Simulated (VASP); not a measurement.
# Nd2Hf2F (P4/mmm) in VASP: a series of runs

Runs on Nd2Hf2F. Level: PBE. Tasks: relaxation of cell and atoms, single point.

Everything below comes from runs of VASP 6.6.1. Logs are shortened: lines on timing, memory, paths and dates and some standing lists are left out, and cuts for length are marked.

## 1. The cell of the first run

Symmetry: P4/mmm, No. 123, tetragonal system. Conventional cell: a = 3.920 Å, b = 3.920 Å, c = 8.904 Å, α = 90.00°, β = 90.00°, γ = 90.00°. Within 4.3 Å of Nd (site symmetry 4mm) lie 4 F at 3.30 Å and 4 Hf at 3.31 Å and 5 Nd at 3.57 to 3.92 Å. Hf (site symmetry mmm) has 4 Hf at 2.77 Å and 4 Nd at 3.31 Å within 3.7 Å. F (site symmetry 4/mmm) has 8 Nd at 3.30 Å and 4 F at 3.92 Å within 4.3 Å.

The cell was generated, and may not be a known phase.

## 2. Relaxation of cell and atoms, PBE

The input, INCAR:

```
PREC = Accurate
ENCUT = 600
EDIFF = 1E-7
ISMEAR = 0
SIGMA = 0.1
LREAL = False
LASPH = True
NELM = 200
ALGO = Normal
ISIF = 3
LWAVE = False
LCHARG = False
GGA = PE
IBRION = 2
NSW = 100
EDIFFG = -0.01
GGA_COMPAT = False
NELMIN = 4
LMAXMIX = 6
```

The input, KPOINTS:

```
Automatic mesh
0
Gamma
  10 10 4
```

The input, POSCAR:

```
Nd2Hf2F
1.0
    3.9204353548      0.0000000000      0.0000000000
    0.0000000000      3.9204353548      0.0000000000
    0.0000000000      0.0000000000      8.9040133183
Nd Hf F
2 2 1
Direct
    0.5000000000      0.5000000000      0.2004725314
    0.5000000000      0.5000000000      0.7995274686
    0.0000000000      0.5000000000      0.5000000000
    0.5000000000      0.0000000000      0.5000000000
    0.0000000000      0.0000000000      0.0000000000
```

Potentials or basis: VASP PAW PBE potentials, release 64 (Nd_3, Hf_pv, F), 4f in core.

Launch:

```console
> cat potpaw_PBE.64/Nd_3/POTCAR potpaw_PBE.64/Hf_pv/POTCAR potpaw_PBE.64/F/POTCAR > POTCAR
> mpirun -np 1 vasp_std > vasp.out
```

OUTCAR:

```text
PREC = Accurate
   ENCUT = 600
   EDIFF = 1E-7
   ISMEAR = 0
   LREAL = False
   LASPH = True
   NELM = 200
   ISIF = 3
   GGA = PE
   IBRION = 2
   NSW = 100
   EDIFFG = -0.01
   NELMIN = 4

 ion  position               nearest neighbor table
   1  0.500  0.500  0.200-   3 3.31   4 3.31   4 3.31   3 3.31   2 3.57
   2  0.500  0.500  0.800-   3 3.31   4 3.31   4 3.31   3 3.31   1 3.57
   3  0.000  0.500  0.500-   4 2.77   4 2.77   4 2.77   4 2.77   1 3.31   2 3.31   1 3.31   2 3.31

   4  0.500  0.000  0.500-   3 2.77   3 2.77   3 2.77   3 2.77   2 3.31   2 3.31   1 3.31   1 3.31

   5  0.000  0.000  0.000-

  LATTYP: Found a simple tetragonal cell.
 ALAT       =     3.9204353548
 C/A-ratio  =     2.2711797320

  Lattice vectors:

 A1 = (   3.9204353548,   0.0000000000,   0.0000000000)
 A2 = (   0.0000000000,   3.9204353548,   0.0000000000)
 A3 = (   0.0000000000,   0.0000000000,   8.9040133183)

Analysis of symmetry for initial positions (statically):
=====================================================================
 Subroutine PRICEL returns:
 Original cell was already a primitive cell.

 Routine SETGRP: Setting up the symmetry group for a
 simple tetragonal supercell.

 Subroutine GETGRP returns: Found 16 space group operations
 (whereof 16 operations were pure point group operations)
 out of a pool of 16 trial point group operations.

The static configuration has the point symmetry D_4h.

Analysis of symmetry for dynamics (positions and initial velocities):
=====================================================================
 Subroutine PRICEL returns:
 Original cell was already a primitive cell.

 Routine SETGRP: Setting up the symmetry group for a
 simple tetragonal supercell.

 Subroutine GETGRP returns: Found 16 space group operations
 (whereof 16 operations were pure point group operations)
 out of a pool of 16 trial point group operations.

The dynamic configuration has the point symmetry D_4h.

 Subroutine INISYM returns: Found 16 space group operations
 (whereof 16 operations are pure point group operations),
 and found     1 'primitive' translations

----------------------------------------------------------------------------------------

                                     Primitive cell

  volume of cell :     136.8530

  direct lattice vectors                    reciprocal lattice vectors
     3.920435355  0.000000000  0.000000000     0.255073712  0.000000000  0.000000000
     0.000000000  3.920435355  0.000000000     0.000000000  0.255073712  0.000000000
     0.000000000  0.000000000  8.904013318     0.000000000  0.000000000  0.112308907

  length of vectors
     3.920435355  3.920435355  8.904013318     0.255073712  0.255073712  0.112308907

  position of ions in fractional coordinates (direct lattice)
     0.500000000  0.500000000  0.200472531
     0.500000000  0.500000000  0.799527469
     0.000000000  0.500000000  0.500000000
     0.500000000  0.000000000  0.500000000
     0.000000000  0.000000000  0.000000000

  ion indices of the primitive-cell ions
   primitive index   ion index
                 1           1
                 2           2
                 3           3
                 4           4
                 5           5

----------------------------------------------------------------------------------------

 KPOINTS: Automatic mesh

Automatic generation of k-mesh.
 Grid dimensions read from file:
 generate k-points for:   10   10    4

 Generating k-lattice:

  Cartesian coordinates                     Fractional coordinates (reciprocal lattice)
     0.025507371  0.000000000  0.000000000     0.100000000  0.000000000  0.000000000
     0.000000000  0.025507371  0.000000000     0.000000000  0.100000000  0.000000000
     0.000000000  0.000000000  0.028077227     0.000000000  0.000000000  0.250000000

  Length of vectors
     0.025507371  0.025507371  0.028077227

  Shift w.r.t. Gamma in fractional coordinates (k-lattice)
     0.000000000  0.000000000  0.000000000

 Subroutine IBZKPT returns following result:
 ===========================================

 Found     63 irreducible k-points:

 Following reciprocal coordinates:
            Coordinates               Weight
  0.000000  0.000000  0.000000      1.000000
  0.100000  0.000000  0.000000      4.000000
  0.200000  0.000000  0.000000      4.000000
  0.300000  0.000000  0.000000      4.000000
  0.400000  0.000000  0.000000      4.000000
  0.500000  0.000000  0.000000      2.000000
[... 16 lines left out ...]
  0.100000  0.000000  0.250000      8.000000
  0.200000  0.000000  0.250000      8.000000
 [... further k-points ...]
   k-points           NKPTS =     63   k-points in BZ     NKDIM =     63   number of bands    NBANDS=     29
   number of dos      NEDOS =    301   number of ions     NIONS =      5
   total plane-waves  NPLWV =  73728
   dimension x,y,z NGX =    32 NGY =   32 NGZ =   72
   dimension x,y,z NGXF=    64 NGYF=   64 NGZF=  144
   ions per type =               2   2   1
   NGX,Y,Z   is equivalent  to a cutoff of  13.57, 13.57, 13.44 a.u.
   NGXF,Y,Z  is equivalent  to a cutoff of  27.14, 27.14, 26.89 a.u.
 SYSTEM =  unknown system
   PREC   = accura    normal or accurate (medium, high low for compatibility)
   ISTART =      0    job   : 0-new  1-cont  2-samecut
   ICHARG =      2    charge: 1-file 2-atom 10-const
   ISPIN  =      1    spin polarized calculation?
   LNONCOLLINEAR =      F non collinear calculations
   LSORBIT =      F    spin-orbit coupling
   LASPH  =      T    aspherical Exc in radial PAW
   ENCUT  =  600.0 eV  44.10 Ry    6.64 a.u.   7.83  7.83 17.78*2*pi/ulx,y,z
   NELM   =    200;   NELMIN=  4; NELMDL= -5     # of ELM steps
   EDIFF  = 0.1E-06   stopping-criterion for ELM
   LREAL  =      F    real-space projection
   EDIFFG = -.1E-01   stopping-criterion for IOM
   NSW    =    100    number of steps for IOM
   IBRION =      2    ionic relax: 0-MD 1-quasi-New 2-CG
   NFREE  =      1    steps in history (QN), initial steepest desc. (CG)
   ISIF   =      3    stress and relaxation
   ISYM   =      2    0-nonsym 1-usesym 2-fastsym
   POTIM  = 0.5000    time-step for ionic-motion
   TEBEG  =    0.0;   TEEND  =   0.0 temperature during run
   PSTRESS=    0.0 pullay stress
   NELECT =      49.0000    total number of electrons
   NUPDOWN=      -1.0000    fix difference up-down
   EMIN   =  10.00;   EMAX   =-10.00  energy-range for DOS
   EFERMI =   0.00;   METHOD = LEGACY
   ISMEAR =     0;   SIGMA  =   0.10  broadening in eV -4-tet -1-fermi 0-gaus
   EFERMI_NEDOS =   21; number of points for ismear=-14 and -15
   IALGO  =     38    algorithm
   IMIX   =      4    mixing-type and parameters
     AMIX     =   0.40;   BMIX     =  1.00
     AMIX_MAG =   1.60;   BMIX_MAG =  1.00
  volume/ion in A,a.u.               =      27.37       184.71
  Fermi-wavevector in a.u.,A,eV,Ry     =   1.162489  2.196785 18.386640  1.351380
  Thomas-Fermi vector in A             =   2.299049
   LORBIT       =      0    0 simple, 1 ext, 2 COOP (PROOUT), +10 PAW based schemes
   GGA     = PE    functional components
   LHFCALC =     F    Hartree Fock is set to
   AEXX    =    0.0000 exact exchange contribution
   IVDW    =     0    specifies the selected vdW correction
   LEPSILON=     F    determine dielectric tensor
   LRPA    =     F    only Hartree local field effects (RPA)
 conjugate gradient relaxation of ions
 non-spin polarized calculation
 Gauss-broadening in eV      SIGMA  =   0.10
  energy-cutoff  :      600.00
  volume of cell :      136.85
 maximum number of plane-waves:      4604
 NGX is ok and might be reduce to    32
   NGX = 15   NGY = 15   NGZ = 35

--------------------------------------- Ionic step        1  -------------------------------------------

 number of electron      48.9999991 magnetization

 Free energy of the ion-electron system (eV)
  ---------------------------------------------------
  ext. energy  EPLUGINS =         0.00000000
  ---------------------------------------------------
  free energy    TOTEN  =       -32.12484455 eV

  energy without entropy =      -32.09076496  energy(sigma->0) =      -32.10780475

------------------------ aborting loop because EDIFF is reached ----------------------------------------

  FORCE on cell =-STRESS in cart. coord.  units (eV):
  Direction    XX          YY          ZZ          XY          YZ          ZX
  --------------------------------------------------------------------------------------
  -------------------------------------------------------------------------------------
  Total       -0.2086604     -0.2086604      1.3818258      0.0000000     -0.0000000      0.0000000
  in kB       -2.4428463     -2.4428463     16.1774289      0.0000000     -0.0000000      0.0000000
  external PRESSURE =       3.7639121 kB  Pullay stress =       0.0000000 kB

 VOLUME and BASIS-vectors are now :
 -----------------------------------------------------------------------------
  energy-cutoff  :      600.00
  volume of cell :      136.85
      direct lattice vectors                 reciprocal lattice vectors
     3.920435355  0.000000000  0.000000000     0.255073712  0.000000000  0.000000000
     0.000000000  3.920435355  0.000000000     0.000000000  0.255073712  0.000000000
     0.000000000  0.000000000  8.904013318     0.000000000  0.000000000  0.112308907
[... 196 lines left out ...]
 POSITION                                       TOTAL-FORCE (eV/Angst)
 -----------------------------------------------------------------------------------
      1.94992      1.94992      1.79617         0.000000      0.000000     -0.021716
      1.94992      1.94992      7.23747         0.000000     -0.000000      0.021716
      0.00000      1.94992      4.51682         0.000000      0.000000      0.000000
      1.94992     -0.00000      4.51682         0.000000     -0.000000      0.000000
      0.00000     -0.00000      9.03364         0.000000     -0.000000      0.000000
 -----------------------------------------------------------------------------------
    total drift:                                0.000000     -0.000000      0.000000

  FREE ENERGIE OF THE ION-ELECTRON SYSTEM (eV)
  ---------------------------------------------------
  free  energy   TOTEN  =       -32.1390202016 eV

  energy  without entropy=      -32.1045794547  energy(sigma->0) =      -32.12179983

--------------------------------------- Ionic step        7  -------------------------------------------

 number of electron      48.9999995 magnetization

 Free energy of the ion-electron system (eV)
  ---------------------------------------------------
  ext. energy  EPLUGINS =         0.00000000
  ---------------------------------------------------
  free energy    TOTEN  =       -32.13911783 eV

  energy without entropy =      -32.10458947  energy(sigma->0) =      -32.12185365

 E-fermi :   3.2769     XC(G=0):  -9.6614

 val. band max:        3.2718356399   @ k =   0.3000   0.1000   0.5000
 cond. band min:       3.2988692696   @ k =   0.5000   0.3000   0.2500
 fundamental gap:      0.0270336297
 Fermi energy:         3.2769434829

 k-point     1 :       0.0000    0.0000    0.0000
  band No.  band energies     occupation
      1     -35.2826      2.00000
      2     -35.2548      2.00000
      3     -27.4353      2.00000
      4     -27.4353      2.00000
      5     -26.9426      2.00000
      6     -26.5877      2.00000
[... 757 lines left out ...]
     28       3.9066      0.00000
     29       4.2249      0.00000

 [... further k-points ...]

------------------------ aborting loop because EDIFF is reached ----------------------------------------

  FORCE on cell =-STRESS in cart. coord.  units (eV):
  Direction    XX          YY          ZZ          XY          YZ          ZX
  --------------------------------------------------------------------------------------
  -------------------------------------------------------------------------------------
  Total        0.0003752      0.0003752      0.0203558      0.0000000      0.0000000      0.0000000
  in kB        0.0043805      0.0043805      0.2376476      0.0000000      0.0000000      0.0000000
  external PRESSURE =       0.0821362 kB  Pullay stress =       0.0000000 kB

 VOLUME and BASIS-vectors are now :
 -----------------------------------------------------------------------------
  energy-cutoff  :      600.00
  volume of cell :      137.23
      direct lattice vectors                 reciprocal lattice vectors
     3.899915033  0.000000000  0.000000000     0.256415843  0.000000000  0.000000000
     0.000000000  3.899915033  0.000000000     0.000000000  0.256415843  0.000000000
     0.000000000 -0.000000000  9.023065224     0.000000000 -0.000000000  0.110827083

 POSITION                                       TOTAL-FORCE (eV/Angst)
 -----------------------------------------------------------------------------------
      1.94996      1.94996      1.79023         0.000000      0.000000     -0.002954
      1.94996      1.94996      7.23284        -0.000000     -0.000000      0.002954
      0.00000      1.94996      4.51153        -0.000000     -0.000000      0.000000
      1.94996     -0.00000      4.51153        -0.000000     -0.000000      0.000000
      0.00000      0.00000      0.00000        -0.000000     -0.000000      0.000000
 -----------------------------------------------------------------------------------
    total drift:                                0.000000     -0.000000     -0.000000

  FREE ENERGIE OF THE ION-ELECTRON SYSTEM (eV)
  ---------------------------------------------------
  free  energy   TOTEN  =       -32.1391178272 eV

  energy  without entropy=      -32.1045894745  energy(sigma->0) =      -32.12185365

 reached required accuracy - stopping structural energy minimisation
```

Wall time 25 min (1 thread of Intel Xeon Platinum 8375C at 2.90GHz (Ice Lake), shared host); peak memory 0.49 GiB.

Results:

- Free energy: -32.1391 eV
- Relaxed volume: 27.45 Å³/atom
- Relaxed cell: a = 3.900 Å, b = 3.900 Å, c = 9.023 Å, α = 90.00°, β = 90.00°, γ = 90.00°
- Space group after relaxing (to 0.1 Å): P4/mmm (No. 123)
- Energy gained by relaxing: 2.9 meV/atom
- Ionic steps: 7
- Pressure after relaxing: 0.0 GPa
- Band gap on the k mesh: zero (an odd number of electrons rules out a gap without spin polarisation)

Forces on the atoms (eV/Å):
```
Nd   0.000  0.000 -0.003
Nd   0.000  0.000  0.003
Hf   0.000  0.000  0.000
Hf   0.000  0.000  0.000
F    0.000  0.000  0.000
```

Step by step:
```
step  energy change (eV)  largest force (eV/Å)  pressure (GPa)  volume (Å³)
   1              0.0000                0.2097            0.38       136.85
   2             -0.0130                0.0401           -0.21       138.12
   3             -0.0131                0.0189           -0.28       138.29
   4             -0.0141                0.0297            0.01       137.40
   5             -0.0141                0.0291           -0.01       137.45
   6             -0.0142                0.0217            0.00       137.39
   7             -0.0143                0.0030            0.01       137.23
```

Final structure:
```
CELL_PARAMETERS angstrom
3.89992 0.00000 0.00000
0.00000 3.89992 0.00000
0.00000 0.00000 9.02307
ATOMIC_POSITIONS crystal
Nd 0.50000 0.50000 0.19841
Nd 0.50000 0.50000 0.80159
Hf 0.00000 0.50000 0.50000
Hf 0.50000 0.00000 0.50000
F 0.00000 0.00000 0.00000
```

Levels at points of the mesh, in eV from the Fermi level:
```csv
k point,band 20,band 21,band 22,band 23,band 24,band 25,band 26,band 27,band 28,band 29
"(0.00, 0.00, 0.00)",-3.16,-1.99,-1.41,-1.24,-0.88,-0.30,-0.30,-0.07,0.48,1.36
"(0.50, 0.00, 0.00)",-2.50,-0.98,-0.74,-0.69,-0.13,0.06,0.93,1.15,1.40,1.48
"(0.50, 0.50, 0.00)",-2.15,-1.83,-1.75,-0.64,-0.51,0.12,0.12,1.14,1.14,1.94
"(0.00, 0.00, 0.50)",-3.07,-2.24,-1.41,-1.37,-0.62,-0.43,-0.39,-0.39,-0.19,1.88
"(0.50, 0.00, 0.50)",-2.41,-1.21,-1.15,-0.76,-0.11,0.25,0.62,0.90,1.40,1.44
"(0.50, 0.50, 0.50)",-2.13,-2.13,-2.03,-0.13,0.28,0.28,0.56,0.56,0.75,1.31
```

Caveat: spin-orbit coupling is left out, which moves the levels of the heavy elements; the 4f electrons are frozen in the core, so they carry no moment and show no levels; the run has no spin polarisation. Spin polarisation is off, so any magnetic state and its effect on volume and gap are missing.

## 3. Single point, PBE

This run uses another cell than the first one, of 23.61 Å³/atom.

The input, INCAR:

```
SYSTEM = Nd2Hf2F
ALGO = Normal
EDIFF = 1E-6
ENCUT = 520
GGA = PE
ISIF = 2
ISMEAR = 0
LASPH = .True.
LCHARG = .False.
LREAL = .False.
LWAVE = .False.
NBANDS = 36
NELM = 100
PREC = Accurate
SIGMA = 0.1
```

The input, KPOINTS:

```
k-points
0
Gamma
  4 4 4
  0 0 0
```

The input, POSCAR:

```
Nd2Hf2F
1.0
    4.4316312400      0.0000000000      0.0000000000
    0.0000000000      4.4316312400      0.0000000000
    0.0000000000      0.0000000000      6.0113772900
Nd Hf F
2 2 1
Direct
    0.5000000000      0.5000000000      0.2399999900
    0.5000000000      0.5000000000      0.7600000100
    0.0000000000      0.5000000000      0.5000000000
    0.5000000000      0.0000000000      0.5000000000
    0.0000000000      0.0000000000      0.0000000000
```

Potentials or basis: VASP PAW PBE potentials, release 64 (Nd, Hf_pv, F).

Launch:

```console
> cat potpaw_PBE.64/Nd/POTCAR potpaw_PBE.64/Hf_pv/POTCAR potpaw_PBE.64/F/POTCAR > POTCAR
> mpirun -np 1 vasp_std > vasp.out
```

It took 2.9 min on 1 thread of Oxide Virtual Turin-like, shared host; peak memory 0.26 GiB.

Results (log left out):

```yaml
Free_energy: -28.4558 eV
Pressure: 6.0 GPa
Largest_force: 3.116 eV/Å
Band_gap_on_the_k_mesh: zero (an odd number of electrons rules out a gap without spin polarisation)
```

Forces in eV/Å, atoms in the order of the input:
```
Nd   0.000  0.000 -3.116
Nd   0.000  0.000  3.116
Hf   0.000  0.000  0.000
Hf   0.000  0.000  0.000
F    0.000  0.000  0.000
```

Stress tensor (GPa, compression positive):
```
 2.78  0.00  0.00
 0.00  2.78  0.00
 0.00  0.00 12.53
```

Levels at points of the mesh, in eV from the Fermi level:
```csv
k point,band 24,band 25,band 26,band 27,band 28,band 29,band 30,band 31
"(0.00, 0.00, 0.00)",-0.06,-0.01,-0.01,0.02,0.02,0.04,0.21,0.21
"(0.50, 0.00, 0.00)",-0.64,-0.43,-0.18,-0.05,-0.01,0.00,0.11,0.14
"(0.50, 0.50, 0.00)",-0.45,-0.37,-0.37,-0.07,0.01,0.01,0.11,0.22
"(0.00, 0.00, 0.50)",-0.45,-0.45,0.04,0.04,0.09,0.17,0.17,0.21
"(0.50, 0.00, 0.50)",-0.46,-0.36,-0.32,-0.29,0.00,0.04,0.07,0.13
"(0.50, 0.50, 0.50)",-0.17,-0.08,-0.08,0.02,0.02,0.05,0.05,0.16
```

Caveat: the stress differs along the axes, from 3 to 13 GPa; spin-orbit coupling is left out, which moves the levels of the heavy elements; the run has no spin polarisation; semilocal functionals describe open f shells poorly, which spoils levels, moments and volumes; forces of over 1 eV/Å act on the atoms, so gaps and moduli don't describe the material at rest.

The gap in the log of VASP goes by the Fermi energy; the results here count the filled bands.